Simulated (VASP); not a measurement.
Set up this calculation in VASP 6.6.1, as the native input.

| Property | Result |
| --- | --- |
| Task | single point |
| Functional | PBEsol |
| Potentials or basis | VASP PAW PBE potentials, release 64 (H) |
| Cutoff | 400 eV |
| k mesh | 1 × 1 × 1 |
| Occupations | gaussian, width 0.01 eV |
| Spin | no spin polarisation |
| Dipole correction | no |
| Further INCAR settings | ALGO = Normal; EDIFF = 1e-06; NBANDS = 8; NELMDL = -8 |

The structure of H2 lies in POSCAR:

```
H
1.0
   10.0000000000      0.0000000000      0.0000000000
    0.0000000000     10.3000000000      0.0000000000
    0.0000000000      0.0000000000     10.6000000000
H
2
Direct
    0.5000000000      0.4854368932      0.4359302467
    0.5000000000      0.4854368932      0.5074659797
```

These files were run (other wordings do the same):

INCAR

```
SYSTEM = H
  ALGO = Normal
  EDIFF = 1E-6
  ENCUT = 400
  GGA = PS
  GGA_COMPAT = .FALSE.
  ISIF = 2
  ISMEAR = 0
  LASPH = .TRUE.
  LCHARG = .TRUE.
  LELF = .TRUE.
  LREAL = .FALSE.
  LVHAR = .TRUE.
  LWAVE = .FALSE.
  NBANDS = 8
  NELM = 120
  NELMDL = -8
  PREC = Accurate
  SIGMA = 0.01
```

KPOINTS

```
k-points
0
G
  1 1 1
  0 0 0
```

Potentials or basis: VASP PAW PBE potentials, release 64 (H).

Launch:

```sh
$ cat potpaw_PBE.64/H/POTCAR > POTCAR
$ mpirun -np 1 vasp_gam > vasp.out
```

It gave:

```
Largest force                   : 0.028 eV/Å
Gap between the frontier levels : 9.97 eV
```

Caveat: the PAW data sets were made with another functional, which shifts forces and pressure a little.

It took 94 s on 1 thread of Intel Xeon 8259CL, with other jobs on the host, peak memory 0.62 GiB.
